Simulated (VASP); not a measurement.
The system is Ta2Al5.

```
Ta Al
1.0
     4.31582    0.00000    0.00000
    -2.15791    3.73761    0.00000
     0.00000    0.00000    7.48211
Ta Al
2 5
Direct
  0.00000 0.00000 0.81961
  0.00000 0.00000 0.18039
  0.33333 0.66667 0.00000
  0.66667 0.33333 0.00000
  0.33333 0.66667 0.50000
  0.66667 0.33333 0.50000
  0.00000 0.00000 0.50000
```

The cell was generated, and may not be a known phase.

```yaml
Program: VASP 6.6.1
Task: relaxation of cell and atoms
Functional: PBE
Potentials_or_basis: VASP PAW PBE potentials, release 64 (Ta_pv, Al)
Cutoff: 500 eV
k_mesh: 4 × 4 × 2
Occupations: gaussian, width 0.2 eV
Spin: no spin polarisation
```

At the start: pressure 13.4 GPa; volume 17.24 Å³/atom.

Question: How do energy, volume and symmetry change on relaxing?

Answer: Over 7 steps the energy falls by 173.6 meV/atom and the volume is 19.94 Å³/atom (+15.6 %); space group P6/mmm (No. 191, to 0.1 Å) before and after.

Step by step:
```tsv
step	energy change (eV)	largest force (eV/Å)	pressure (GPa)	volume (Å³)
1	0.0000	3.1694	13.40	120.69
2	-1.0389	1.1329	-5.27	147.64
3	-1.1163	1.3498	-2.43	141.09
4	-1.1947	0.6476	1.63	138.04
5	-1.2121	0.0488	0.33	138.91
6	-1.2121	0.0178	0.39	138.87
7	-1.2150	0.0506	-0.02	139.58
```

Final structure:
```
Ta Al
1.0
     4.51491    0.00000    0.00000
    -2.25745    3.91002    0.00000
     0.00000    0.00000    7.90647
Ta Al
2 5
Direct
  0.00000 0.00000 0.84329
  0.00000 0.00000 0.15671
  0.33333 0.66667 0.00000
  0.66667 0.33333 0.00000
  0.33333 0.66667 0.50000
  0.66667 0.33333 0.50000
  0.00000 0.00000 0.50000
```

Caveat: the k points lie up to 0.40 Å⁻¹ apart in the final cell, too coarse for converged energies and pressures of a metal; the volume moved by over 15 % at a fixed basis, so the end points are rough; the relaxation stopped at a loose force limit of 0.08 eV/Å, so its end isn't a converged minimum.

Timing: the PBE cell relaxation behind this (7 atoms in its input) needed 2.2 min (wall time) on one MPI rank of Intel Xeon 8481C. Launch command: `mpirun -np 1 vasp_std > vasp.out`. The host was shared with other jobs, which can slow a run.
